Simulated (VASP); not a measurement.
# CoSi2 (Fm-3m) in VASP: notebook, part 2 of 2

VASP 6.6.1. Earlier steps stand in the parts before.

### 3 Single point, PBEsol

This run uses another cell than the first one: it holds 12 atoms, not 3.

Contents of INCAR:

```
SYSTEM = CoSi2
ALGO     = Normal         ! electronic algorithm
EDIFF    = 1E-6           ! SCF threshold, eV
ENCUT    = 520            ! plane-wave cutoff, eV
GGA      = PS             ! functional
ISIF     = 2              ! what is computed and relaxed
ISMEAR   = 0              ! smearing method
LASPH    = .True.         ! aspherical terms in the spheres
LCHARG   = .False.        ! write CHGCAR
LREAL    = .False.        ! projectors in reciprocal space
LWAVE    = .False.        ! write WAVECAR
NBANDS   = 46             ! bands
NELM     = 80             ! most SCF steps
PREC     = Accurate       ! precision mode
SIGMA    = 0.15           ! smearing width, eV
```

Contents of KPOINTS:

```
k-points
0
Gamma
  10 10 10
  0 0 0
```

Contents of POSCAR:

```
CoSi2
1.0
    5.3125079440      0.0000000000      0.0000000000
    0.0000000000     -5.3125079440      0.0000000000
    0.0000000000      0.0000000000     -5.3125079440
Co Si
4 8
Direct
    0.0000000000      0.0000000000      0.0000000000
    0.5000000000      0.5000000000      0.0000000000
    0.5000000000      0.0000000000      0.5000000000
    0.0000000000      0.5000000000      0.5000000000
    0.2500000000      0.2500000000      0.2500000000
    0.7500000000      0.7500000000      0.2500000000
    0.7500000000      0.2500000000      0.7500000000
    0.2500000000      0.7500000000      0.7500000000
    0.7500000000      0.7500000000      0.7500000000
    0.2500000000      0.2500000000      0.7500000000
    0.2500000000      0.7500000000      0.2500000000
    0.7500000000      0.2500000000      0.2500000000
```

Potentials or basis: VASP PAW PBE potentials, release 64 (Co, Si).

Started as:

```
$ cat potpaw_PBE.64/Co/POTCAR potpaw_PBE.64/Si/POTCAR > POTCAR
$ mpirun -np 1 vasp_std > vasp.out
```

OUTCAR:

```text
SYSTEM = CoSi2
   EDIFF = 1E-6
   ENCUT = 520
   GGA = PS
   ISIF = 2
   ISMEAR = 0
   LASPH = .True.
   LREAL = .False.
   NELM = 80
   PREC = Accurate

 ion  position               nearest neighbor table
   1  0.000  0.000  0.000-   5 2.30   6 2.30   7 2.30   8 2.30   9 2.30  10 2.30  11 2.30  12 2.30

   2  0.500  0.500  0.000-   5 2.30   6 2.30   7 2.30   8 2.30   9 2.30  10 2.30  11 2.30  12 2.30

   3  0.500  0.000  0.500-   5 2.30   6 2.30   7 2.30   8 2.30   9 2.30  10 2.30  11 2.30  12 2.30
[... 5 lines left out ...]
   6  0.750  0.750  0.250-   1 2.30   2 2.30   3 2.30   4 2.30   9 2.66  11 2.66  12 2.66   9 2.66
                            12 2.66  11 2.66
   7  0.750  0.250  0.750-   1 2.30   2 2.30   3 2.30   4 2.30   9 2.66  10 2.66  12 2.66  12 2.66
                             9 2.66  10 2.66
   8  0.250  0.750  0.750-   1 2.30   2 2.30   3 2.30   4 2.30   9 2.66  10 2.66  11 2.66  11 2.66
                            10 2.66   9 2.66
   9  0.750  0.750  0.750-   1 2.30   2 2.30   3 2.30   4 2.30   6 2.66   7 2.66   8 2.66   6 2.66
                             7 2.66   8 2.66
[... 1397 lines left out ...]

------------------------ aborting loop because EDIFF is reached ----------------------------------------

  FORCE on cell =-STRESS in cart. coord.  units (eV):
  Direction    XX          YY          ZZ          XY          YZ          ZX
  --------------------------------------------------------------------------------------
  -------------------------------------------------------------------------------------
  Total        0.1132597      0.1132597      0.1132597     -0.0000000      0.0000000     -0.0000000
  in kB        1.2102840      1.2102840      1.2102840     -0.0000000      0.0000000     -0.0000000
  external PRESSURE =       1.2102840 kB  Pullay stress =       0.0000000 kB

 VOLUME and BASIS-vectors are now :
 -----------------------------------------------------------------------------
  energy-cutoff  :      520.00
  volume of cell :      149.93
      direct lattice vectors                 reciprocal lattice vectors
     5.312507944  0.000000000  0.000000000     0.188235013  0.000000000  0.000000000
     0.000000000 -5.312507944  0.000000000     0.000000000 -0.188235013  0.000000000
     0.000000000  0.000000000 -5.312507944     0.000000000  0.000000000 -0.188235013

 POSITION                                       TOTAL-FORCE (eV/Angst)
 -----------------------------------------------------------------------------------
      0.00000      0.00000      0.00000         0.000000     -0.000000     -0.000000
      2.65625     -2.65625      0.00000         0.000000     -0.000000     -0.000000
      2.65625      0.00000     -2.65625        -0.000000      0.000000      0.000000
      0.00000     -2.65625     -2.65625        -0.000000      0.000000      0.000000
      1.32813     -1.32813     -1.32813        -0.000000      0.000000      0.000000
      3.98438     -3.98438     -1.32813        -0.000000      0.000000      0.000000
      3.98438     -1.32813     -3.98438        -0.000000      0.000000      0.000000
      1.32813     -3.98438     -3.98438        -0.000000      0.000000      0.000000
      3.98438     -3.98438     -3.98438        -0.000000      0.000000      0.000000
      1.32813     -1.32813     -3.98438        -0.000000      0.000000      0.000000
      1.32813     -3.98438     -1.32813         0.000000      0.000000      0.000000
      3.98438     -1.32813     -1.32813        -0.000000      0.000000      0.000000
 -----------------------------------------------------------------------------------
    total drift:                               -0.000000      0.000000      0.000000

  FREE ENERGIE OF THE ION-ELECTRON SYSTEM (eV)
  ---------------------------------------------------
  free  energy   TOTEN  =       -83.9506016315 eV

  energy  without entropy=      -83.9060967127  energy(sigma->0) =      -83.92834917
```

OSZICAR:

```text
N       E                     dE             d eps       ncg     rms          rms(c)
DAV:   1     0.464284196678E+03    0.46428E+03   -0.27730E+04  5152   0.152E+03
DAV:   2    -0.439586109703E+02   -0.50824E+03   -0.48596E+03  5170   0.355E+02
DAV:   3    -0.882634136019E+02   -0.44305E+02   -0.41932E+02  5920   0.120E+02
DAV:   4    -0.903980951252E+02   -0.21347E+01   -0.21040E+01  6754   0.248E+01
DAV:   5    -0.904820210363E+02   -0.83926E-01   -0.83810E-01  7006   0.468E+00    0.307E+01
DAV:   6    -0.104389892375E+03   -0.13908E+02   -0.16470E+02  7208   0.148E+02    0.355E+01
DAV:   7    -0.836610023005E+02    0.20729E+02   -0.75437E+01  6750   0.121E+02    0.921E+00
DAV:   8    -0.842690743465E+02   -0.60807E+00   -0.95976E+00  6316   0.129E+01    0.534E+00
DAV:   9    -0.839583969927E+02    0.31068E+00   -0.87953E-01  7248   0.109E+01    0.154E+00
DAV:  10    -0.839523481455E+02    0.60488E-02   -0.70609E-02  5928   0.131E+00    0.913E-01
DAV:  11    -0.839510498589E+02    0.12983E-02   -0.11496E-02  7104   0.110E+00    0.297E-01
DAV:  12    -0.839505987297E+02    0.45113E-03   -0.12794E-03  7720   0.420E-01    0.100E-01
DAV:  13    -0.839506351110E+02   -0.36381E-04   -0.44508E-04  6834   0.950E-02    0.102E-01
DAV:  14    -0.839506007060E+02    0.34405E-04   -0.94309E-05  7712   0.896E-02    0.998E-03
DAV:  15    -0.839506019081E+02   -0.12021E-05   -0.86121E-06  6088   0.146E-02    0.118E-02
DAV:  16    -0.839506016315E+02    0.27654E-06   -0.54471E-07  3436   0.742E-03
   1 F= -.83950602E+02 E0= -.83928349E+02  d E =-.445049E-01
```

It took 11 min on 1 thread of Intel Xeon 8259CL, shared host; peak memory 0.43 GiB.

What came out:

| Property | Result |
| --- | --- |
| Free energy | -83.9506 eV |
| Pressure | 0.1 GPa |
| Band gap on the k mesh | zero (bands 34 and 35 overlap by 1.69 eV) |

Levels at points of the mesh, in eV from the Fermi level:
| k point | band 31 | band 32 | band 33 | band 34 | band 35 | band 36 | band 37 | band 38 |
| --- | --- | --- | --- | --- | --- | --- | --- | --- |
| (0.00, 0.00, 0.00) | -1.38 | -1.38 | -1.38 | 1.04 | 1.69 | 1.69 | 1.69 | 2.90 |
| (0.50, 0.00, 0.00) | -0.33 | -0.33 | -0.33 | -0.33 | -0.24 | -0.24 | 1.55 | 1.55 |
| (0.50, 0.50, 0.00) | -1.12 | -1.12 | 0.30 | 0.30 | 0.30 | 0.30 | 2.55 | 2.55 |
| (0.50, 0.50, 0.50) | -0.47 | -0.47 | -0.47 | -0.47 | -0.47 | -0.47 | 2.74 | 2.74 |

Caveat: the PAW data sets were made with another functional, which shifts forces and pressure a little; the run has no spin polarisation. Spin polarisation is off, so any magnetic state and its effect on volume and gap are missing.
